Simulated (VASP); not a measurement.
Write the native input for VASP 6.6.1 that does the following.

```yaml
Task: single point
Functional: PBE
Potentials_or_basis: VASP PAW PBE potentials, release 64 (B, Pd)
Cutoff: 500 eV
k_mesh: 6 × 6 × 6
Occupations: gaussian, width 0.2 eV
Spin: no spin polarisation
Dipole_correction: no
Further_INCAR_settings: ALGO = Normal; EDIFF = 1e-06; NBANDS = 18
```

The structure of B3Pd lies in POSCAR:

```
B3Pd
1.0
    4.0705090525      0.0000000000      0.0000000000
    0.0000000000      4.0705090525      0.0000000000
    0.0000000000      0.0000000000      4.0713798249
B Pd
3 1
Direct
    0.0000000000      0.5000000000      0.5000000000
    0.5000000000      0.0000000000      0.5000000000
    0.0000000000      0.0000000000      0.0000000000
    0.0000000000      0.0000000000      0.5000000000
```

The cell was generated, and may not be a known phase.

The input as run:

INCAR

```
PREC = Accurate ; ENCUT = 500
EDIFF = 1E-6 ; ISMEAR = 0
SIGMA = 0.2 ; LREAL = F
LASPH = T ; NELM = 120
ALGO = Normal ; ISIF = 2
LWAVE = F ; LCHARG = F
GGA = PE ; NBANDS = 18
GGA_COMPAT = F
```

KPOINTS

```
regular mesh
0
Gamma
  6 6 6
```

Potentials or basis: VASP PAW PBE potentials, release 64 (B, Pd).

Command:

```console
$ cat potpaw_PBE.64/B/POTCAR potpaw_PBE.64/Pd/POTCAR > POTCAR
$ mpirun -np 1 vasp_std > vasp.out
```

Results of the run:

- Pressure: -0.1 GPa
- Band gap on the k mesh: zero (an odd number of electrons rules out a gap without spin polarisation)

Caveat: an odd number of electrons without spin polarisation forces a metal; a magnetic or distorted state may lie lower.

Run time: 64 s on 1 thread of Intel Xeon 8259CL, with other jobs on the host, peak memory 0.19 GiB.
